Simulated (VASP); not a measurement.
# Sb2Se3 (Pnma) in VASP: single point with PBE+D3(BJ)

Aim: the single point of Sb2Se3 with PBE+D3(BJ).

Program: VASP 6.6.1. These are calculated values, not measurements. Logs are shortened: lines on timing, memory, paths and dates and some standing lists are left out, and cuts for length are marked.

## Step 1: The cell of the first run

It takes space group Pnma (No. 62, orthorhombic). The conventional cell has a = 11.665 Å, b = 3.990 Å, c = 11.361 Å, α = 90.00°, β = 90.00°, γ = 90.00°. Within 3.6 Å of Sb (site symmetry m) lie 7 Se at 2.72 to 3.56 Å. Sb (site symmetry m) has 7 Se at 2.64 to 3.42 Å within 3.5 Å. Se (site symmetry m) has 5 Sb at 2.64 to 3.12 Å within 3.5 Å. Se (site symmetry m) has 5 Sb at 2.72 to 3.42 Å and 8 Se at 3.38 to 3.99 Å within 4.0 Å. Se (site symmetry m) has 4 Sb at 2.73 to 3.56 Å and 9 Se at 3.38 to 3.99 Å within 4.0 Å.

## Step 2: Single point, PBE+D3(BJ)

INCAR reads:

```
SYSTEM = Sb2Se3
  PREC = Accurate
  ENCUT = 520
  EDIFF = 1E-6
  ISMEAR = 0
  SIGMA = 0.03
  LREAL = Auto
  LASPH = .TRUE.
  NELM = 60
  ALGO = Normal
  ISIF = 2
  LWAVE = .FALSE.
  LCHARG = .FALSE.
  GGA = PE
  IVDW = 12
  NBANDS = 72
```

KPOINTS reads:

```
Automatic mesh
0
G
  3 9 3
  0 0 0
```

POSCAR reads:

```
Sb2Se3
1.0
   11.6646359847      0.0000000000      0.0000000000
    0.0000000000      3.9900254645      0.0000000000
    0.0000000000      0.0000000000     11.3613137193
Sb Se
8 12
Direct
    0.0197492726      0.2500000000      0.3292671939
    0.9802507274      0.7500000000      0.6707328061
    0.4802507274      0.7500000000      0.8292671939
    0.5197492726      0.2500000000      0.1707328061
    0.1513405018      0.7500000000      0.0398093888
    0.8486594982      0.2500000000      0.9601906112
    0.3486594982      0.2500000000      0.5398093888
    0.6513405018      0.7500000000      0.4601906112
    0.0558619098      0.2500000000      0.8674849061
    0.9441380902      0.7500000000      0.1325150939
    0.4441380902      0.7500000000      0.3674849061
    0.5558619098      0.2500000000      0.6325150939
    0.1287323774      0.7500000000      0.4467568935
    0.8712676226      0.2500000000      0.5532431065
    0.3712676226      0.2500000000      0.9467568935
    0.6287323774      0.7500000000      0.0532431065
    0.2161172847      0.2500000000      0.1984281504
    0.7838827153      0.7500000000      0.8015718496
    0.2838827153      0.7500000000      0.6984281504
    0.7161172847      0.2500000000      0.3015718496
```

Potentials or basis: VASP PAW PBE potentials, release 64 (Sb, Se).

Command:

```
$ cat potpaw_PBE.64/Sb/POTCAR potpaw_PBE.64/Se/POTCAR > POTCAR
$ mpirun -np 1 vasp_std > vasp.out
```

OUTCAR:

```text
SYSTEM = Sb2Se3
   PREC = Accurate
   ENCUT = 520
   EDIFF = 1E-6
   ISMEAR = 0
   LREAL = Auto
   LASPH = .TRUE.
   NELM = 60
   ISIF = 2
   GGA = PE
   IVDW = 12
 IVDW          = 12

 ion  position               nearest neighbor table
   1  0.020  0.250  0.329-  13 2.72  13 2.72  17 2.73  14 3.08  10 3.12  10 3.12
   2  0.980  0.750  0.671-  14 2.72  14 2.72  18 2.73  13 3.08   9 3.12   9 3.12
   3  0.480  0.750  0.829-  15 2.72  15 2.72  19 2.73  16 3.08  12 3.12  12 3.12
   4  0.520  0.250  0.171-  16 2.72  16 2.72  20 2.73  15 3.08  11 3.12  11 3.12
   5  0.151  0.750  0.040-  10 2.64  17 2.79  17 2.79   9 3.01   9 3.01
   6  0.849  0.250  0.960-   9 2.64  18 2.79  18 2.79  10 3.01  10 3.01
   7  0.349  0.250  0.540-  12 2.64  19 2.79  19 2.79  11 3.01  11 3.01
   8  0.651  0.750  0.460-  11 2.64  20 2.79  20 2.79  12 3.01  12 3.01
   9  0.056  0.250  0.867-   6 2.64   5 3.01   5 3.01   2 3.12   2 3.12
  10  0.944  0.750  0.133-   5 2.64   6 3.01   6 3.01   1 3.12   1 3.12
  11  0.444  0.750  0.367-   8 2.64   7 3.01   7 3.01   4 3.12   4 3.12
  12  0.556  0.250  0.633-   7 2.64   8 3.01   8 3.01   3 3.12   3 3.12
  13  0.129  0.750  0.447-   1 2.72   1 2.72   2 3.08
  14  0.871  0.250  0.553-   2 2.72   2 2.72   1 3.08
  15  0.371  0.250  0.947-   3 2.72   3 2.72   4 3.08
  16  0.629  0.750  0.053-   4 2.72   4 2.72   3 3.08
  17  0.216  0.250  0.198-   1 2.73   5 2.79   5 2.79
  18  0.784  0.750  0.802-   2 2.73   6 2.79   6 2.79
  19  0.284  0.750  0.698-   3 2.73   7 2.79   7 2.79
  20  0.716  0.250  0.302-   4 2.73   8 2.79   8 2.79

  LATTYP: Found a simple orthorhombic cell.
 ALAT       =     3.9900254645
 B/A-ratio  =     2.8474288749
 C/A-ratio  =     2.9234490077

  Lattice vectors:

 A1 = (   0.0000000000,   3.9900254645,   0.0000000000)
 A2 = (   0.0000000000,   0.0000000000,  11.3613137193)
 A3 = (  11.6646359847,   0.0000000000,   0.0000000000)

Analysis of symmetry for initial positions (statically):
=====================================================================
 Subroutine PRICEL returns:
 Original cell was already a primitive cell.

 Routine SETGRP: Setting up the symmetry group for a
 simple orthorhombic supercell.

 Subroutine GETGRP returns: Found  8 space group operations
 (whereof  2 operations were pure point group operations)
 out of a pool of  8 trial point group operations.

The static configuration has the point symmetry S_2 .
 The point group associated with its full space group is D_2h.

Analysis of symmetry for dynamics (positions and initial velocities):
=====================================================================
 Subroutine PRICEL returns:
 Original cell was already a primitive cell.

 Routine SETGRP: Setting up the symmetry group for a
 simple orthorhombic supercell.

 Subroutine GETGRP returns: Found  8 space group operations
 (whereof  2 operations were pure point group operations)
 out of a pool of  8 trial point group operations.

The dynamic configuration has the point symmetry S_2 .
 The point group associated with its full space group is D_2h.

 Subroutine INISYM returns: Found  8 space group operations
 (whereof  2 operations are pure point group operations),
 and found     1 'primitive' translations

----------------------------------------------------------------------------------------

                                     Primitive cell

  volume of cell :     528.7805

  direct lattice vectors                    reciprocal lattice vectors
    11.664635985  0.000000000  0.000000000     0.085729208  0.000000000  0.000000000
     0.000000000  3.990025464  0.000000000     0.000000000  0.250624967  0.000000000
     0.000000000  0.000000000 11.361313719     0.000000000  0.000000000  0.088017990

  length of vectors
    11.664635985  3.990025464 11.361313719     0.085729208  0.250624967  0.088017990

  position of ions in fractional coordinates (direct lattice)
     0.019749273  0.250000000  0.329267194
     0.980250727  0.750000000  0.670732806
     0.480250727  0.750000000  0.829267194
     0.519749273  0.250000000  0.170732806
     0.151340502  0.750000000  0.039809389
     0.848659498  0.250000000  0.960190611
[... 12 lines left out ...]
     0.283882715  0.750000000  0.698428150
     0.716117285  0.250000000  0.301571850

  ion indices of the primitive-cell ions
   primitive index   ion index
                 1           1
                 2           2
                 3           3
                 4           4
                 5           5
                 6           6
[... 12 lines left out ...]
                19          19
                20          20

----------------------------------------------------------------------------------------

 KPOINTS: Automatic mesh

Automatic generation of k-mesh.
 Grid dimensions read from file:
 generate k-points for:    3    9    3

 Generating k-lattice:

  Cartesian coordinates                     Fractional coordinates (reciprocal lattice)
     0.028576403  0.000000000  0.000000000     0.333333333  0.000000000  0.000000000
     0.000000000  0.027847219  0.000000000     0.000000000  0.111111111  0.000000000
     0.000000000  0.000000000  0.029339330     0.000000000  0.000000000  0.333333333

  Length of vectors
     0.028576403  0.027847219  0.029339330

  Shift w.r.t. Gamma in fractional coordinates (k-lattice)
     0.000000000  0.000000000  0.000000000

 Subroutine IBZKPT returns following result:
 ===========================================

 Found     20 irreducible k-points:

 Following reciprocal coordinates:
            Coordinates               Weight
  0.000000  0.000000  0.000000      1.000000
  0.333333  0.000000  0.000000      2.000000
  0.000000  0.111111  0.000000      2.000000
  0.333333  0.111111  0.000000      4.000000
  0.000000  0.222222  0.000000      2.000000
  0.333333  0.222222  0.000000      4.000000
[... 12 lines left out ...]
  0.000000  0.444444  0.333333      4.000000
  0.333333  0.444444  0.333333      8.000000
   k-points           NKPTS =     20   k-points in BZ     NKDIM =     20   number of bands    NBANDS=     72
   number of dos      NEDOS =    301   number of ions     NIONS =     20
   total plane-waves  NPLWV = 226800
   dimension x,y,z NGX =    90 NGY =   30 NGZ =   84
   dimension x,y,z NGXF=   180 NGYF=   60 NGZF=  168
   ions per type =               8  12
   NGX,Y,Z   is equivalent  to a cutoff of  12.83, 12.50, 12.29 a.u.
   NGXF,Y,Z  is equivalent  to a cutoff of  25.65, 25.00, 24.58 a.u.
 SYSTEM =  Sb2Se3
   PREC   = accura    normal or accurate (medium, high low for compatibility)
   ISTART =      0    job   : 0-new  1-cont  2-samecut
   ICHARG =      2    charge: 1-file 2-atom 10-const
   ISPIN  =      1    spin polarized calculation?
   LNONCOLLINEAR =      F non collinear calculations
   LSORBIT =      F    spin-orbit coupling
   LASPH  =      T    aspherical Exc in radial PAW
   ENCUT  =  520.0 eV  38.22 Ry    6.18 a.u.  21.69  7.42 21.12*2*pi/ulx,y,z
   NELM   =     60;   NELMIN=  2; NELMDL= -5     # of ELM steps
   EDIFF  = 0.1E-05   stopping-criterion for ELM
   LREAL  =      T    real-space projection
   EDIFFG = 0.1E-04   stopping-criterion for IOM
   NSW    =      0    number of steps for IOM
   IBRION =     -1    ionic relax: 0-MD 1-quasi-New 2-CG
   NFREE  =      0    steps in history (QN), initial steepest desc. (CG)
   ISIF   =      2    stress and relaxation
   ISYM   =      2    0-nonsym 1-usesym 2-fastsym
   POTIM  = 0.5000    time-step for ionic-motion
   TEBEG  =    0.0;   TEEND  =   0.0 temperature during run
   PSTRESS=    0.0 pullay stress
   NELECT =     112.0000    total number of electrons
   NUPDOWN=      -1.0000    fix difference up-down
   EMIN   =  10.00;   EMAX   =-10.00  energy-range for DOS
   EFERMI =   0.00;   METHOD = LEGACY
   ISMEAR =     0;   SIGMA  =   0.03  broadening in eV -4-tet -1-fermi 0-gaus
   EFERMI_NEDOS =   21; number of points for ismear=-14 and -15
   IALGO  =     38    algorithm
   IMIX   =      4    mixing-type and parameters
     AMIX     =   0.40;   BMIX     =  1.00
     AMIX_MAG =   1.60;   BMIX_MAG =  1.00
  volume/ion in A,a.u.               =      26.44       178.42
  Fermi-wavevector in a.u.,A,eV,Ry     =   0.975863  1.844114 12.956956  0.952309
  Thomas-Fermi vector in A             =   2.106437
   LORBIT       =      0    0 simple, 1 ext, 2 COOP (PROOUT), +10 PAW based schemes
   GGA     = PE    functional components
   LHFCALC =     F    Hartree Fock is set to
   AEXX    =    0.0000 exact exchange contribution
   IVDW    =    12    specifies the selected vdW correction
   LEPSILON=     F    determine dielectric tensor
   LRPA    =     F    only Hartree local field effects (RPA)
 non-spin polarized calculation
 Gauss-broadening in eV      SIGMA  =   0.03
  energy-cutoff  :      520.00
  volume of cell :      528.78
 maximum number of plane-waves:     14278
 NGX is ok and might be reduce to    90

 number of electron     111.9999996 magnetization

 Free energy of the ion-electron system (eV)
  ---------------------------------------------------
  ext. energy  EPLUGINS =         0.00000000
  ---------------------------------------------------
  free energy    TOTEN  =       -79.99655192 eV

  energy without entropy =      -79.99655192  energy(sigma->0) =      -79.99655192

 E-fermi :   5.1316     XC(G=0):  -9.4953

 val. band max:        4.9592276216   @ k =   0.3333   0.0000   0.0000
 cond. band min:       5.8208763294   @ k =   0.0000   0.1111   0.0000
 fundamental gap:      0.8616487078
 Fermi energy:         5.1315515886

 k-point     1 :       0.0000    0.0000    0.0000
  band No.  band energies     occupation
      1      -9.3239      2.00000
      2      -8.9198      2.00000
      3      -8.6448      2.00000
      4      -8.5455      2.00000
      5      -8.5182      2.00000
      6      -8.2109      2.00000
[... 60 lines left out ...]
     67       7.3957      0.00000
     68       7.4597      0.00000

 k-point     2 :       0.3333    0.0000    0.0000
  band No.  band energies     occupation
      1      -9.2557      2.00000
      2      -9.0740      2.00000
      3      -8.5747      2.00000
      4      -8.5353      2.00000
      5      -8.4480      2.00000
      6      -8.3230      2.00000
[... 60 lines left out ...]
     67       7.3572      0.00000
     68       7.5160      0.00000

 k-point     3 :       0.0000    0.1111    0.0000
  band No.  band energies     occupation
      1      -9.2401      2.00000
      2      -8.8414      2.00000
      3      -8.5722      2.00000
      4      -8.4752      2.00000
      5      -8.4436      2.00000
      6      -8.1477      2.00000
[... 1196 lines left out ...]
     67       7.8879      0.00000
     68       7.9796      0.00000

 k-point    20 :       0.3333    0.4444    0.3333
  band No.  band energies     occupation
      1      -8.0674      2.00000
      2      -7.9840      2.00000
      3      -7.8672      2.00000
      4      -7.8288      2.00000
      5      -7.6288      2.00000
      6      -7.6017      2.00000
[... 60 lines left out ...]
     67       7.8464      0.00000
     68       7.9383      0.00000
 [bands above 68 left out]

------------------------ aborting loop because EDIFF is reached ----------------------------------------

 Edisp (eV)   -8.12191

 E8    (eV) :    -3.5456

  FORCE on cell =-STRESS in cart. coord.  units (eV):
  Direction    XX          YY          ZZ          XY          YZ          ZX
  --------------------------------------------------------------------------------------
  -------------------------------------------------------------------------------------
  Total       0.14913    -0.10283    -0.02971     0.00000     0.00000     0.00000
  in kB       0.45186    -0.31158    -0.09002     0.00000     0.00000     0.00000
  external pressure =        0.02 kB  Pullay stress =        0.00 kB

 VOLUME and BASIS-vectors are now :
 -----------------------------------------------------------------------------
  energy-cutoff  :      520.00
  volume of cell :      528.78
      direct lattice vectors                 reciprocal lattice vectors
    11.664635985  0.000000000  0.000000000     0.085729208  0.000000000  0.000000000
     0.000000000  3.990025464  0.000000000     0.000000000  0.250624967  0.000000000
     0.000000000  0.000000000 11.361313719     0.000000000  0.000000000  0.088017990

 POSITION                                       TOTAL-FORCE (eV/Angst)
 -----------------------------------------------------------------------------------
      0.23037      0.99751      3.74091        -0.023068     -0.000000     -0.014552
     11.43427      2.99252      7.62041         0.023068      0.000000      0.014552
      5.60195      2.99252      9.42156         0.023068     -0.000000     -0.014552
      6.06269      0.99751      1.93975        -0.023068      0.000000      0.014552
      1.76533      2.99252      0.45229         0.016062      0.000000     -0.026093
      9.89930      0.99751     10.90903        -0.016062     -0.000000      0.026093
[... 12 lines left out ...]
      3.31139      2.99252      7.93506        -0.012590     -0.000000      0.009605
      8.35325      0.99751      3.42625         0.012590     -0.000000     -0.009605
 -----------------------------------------------------------------------------------
    total drift:                                0.000000     -0.000000     -0.000000

  FREE ENERGIE OF THE ION-ELECTRON SYSTEM (eV)
  ---------------------------------------------------
  free  energy   TOTEN  =       -88.1184619425 eV

  energy  without entropy=      -88.1184619425  energy(sigma->0) =      -88.11846194
```

Run time: 8.6 min. Hardware: 1 thread of Intel Xeon 6975P-C (Granite Rapids), shared host; peak memory 0.76 GiB.

What came out:

* Free energy: -88.1185 eV
* Pressure: 0.0 GPa
* Largest force: 0.031 eV/Å
* Band gap on the k mesh: 0.86 eV (least direct gap 0.95 eV)
* Dispersion energy per atom: -0.406 eV

Forces on the atoms (eV/Å):
```
Sb  -0.023  0.000 -0.015
Sb   0.023  0.000  0.015
Sb   0.023  0.000 -0.015
Sb  -0.023  0.000  0.015
Sb   0.016  0.000 -0.026
Sb  -0.016  0.000  0.026
Sb  -0.016  0.000 -0.026
Sb   0.016  0.000  0.026
Se   0.012  0.000 -0.018
Se  -0.012  0.000  0.018
Se  -0.012  0.000 -0.018
Se   0.012  0.000  0.018
Se   0.017  0.000  0.016
Se  -0.017  0.000 -0.016
Se  -0.017  0.000  0.016
Se   0.017  0.000 -0.016
Se   0.013  0.000  0.010
Se  -0.013  0.000 -0.010
Se  -0.013  0.000  0.010
Se   0.013  0.000 -0.010
```

Caveat: spin-orbit coupling is left out, which moves the levels of the heavy elements.
